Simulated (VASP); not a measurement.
The system is La3N.

```xyz
4
Lattice="5.0232 0.0000 0.0000 -2.5116 4.3502 0.0000 0.0000 0.0000 4.7387" Properties=species:S:1:pos:R:3 pbc="T T T"
La    0.0000    2.9001    2.3693
La    2.5116    1.4501    2.3693
La    0.0000    0.0000    0.0000
N     0.0000    0.0000    2.3693
```

The cell was generated, and may not be a known phase.

| Item | Value |
| --- | --- |
| Program | VASP 6.6.1 |
| Task | relaxation of cell and atoms |
| Functional | PBE |
| Potentials or basis | VASP PAW PBE potentials, release 64 (La, N) |
| Cutoff | 600 eV |
| k mesh | 6 × 6 × 4 |
| Occupations | gaussian, width 0.1 eV |
| Spin | no spin polarisation |

At the start: pressure 4.9 GPa; volume 25.89 Å³/atom.

How do energy, volume and symmetry change on relaxing?

Over 3 steps the energy falls by 28.7 meV/atom and the volume is 27.63 Å³/atom (+6.7 %); space group P6/mmm (No. 191, to 0.1 Å) before and after.

Step by step:
```tsv
step	energy change (eV)	largest force (eV/Å)	pressure (GPa)	volume (Å³)
1	0.0000	0.0000	4.88	103.55
2	-0.0607	0.0000	-2.76	115.78
3	-0.1147	0.0000	-0.03	110.51
```

Final structure:
```xyz
4
Lattice="5.1027 0.0000 0.0000 -2.5514 4.4191 0.0000 0.0000 0.0000 4.9010" Properties=species:S:1:pos:R:3 pbc="T T T"
La    0.0000    2.9461    2.4505
La    2.5514    1.4730    2.4505
La   -2.5514    4.4191    4.9010
N    -2.5514    4.4191    2.4505
```

The PBE cell relaxation behind this (4 atoms in its input) took 7.4 min of wall time on one MPI rank of Intel Xeon 8259CL. The command was `mpirun -np 1 vasp_std > vasp.out`. The host was shared with other jobs, which can slow a run.
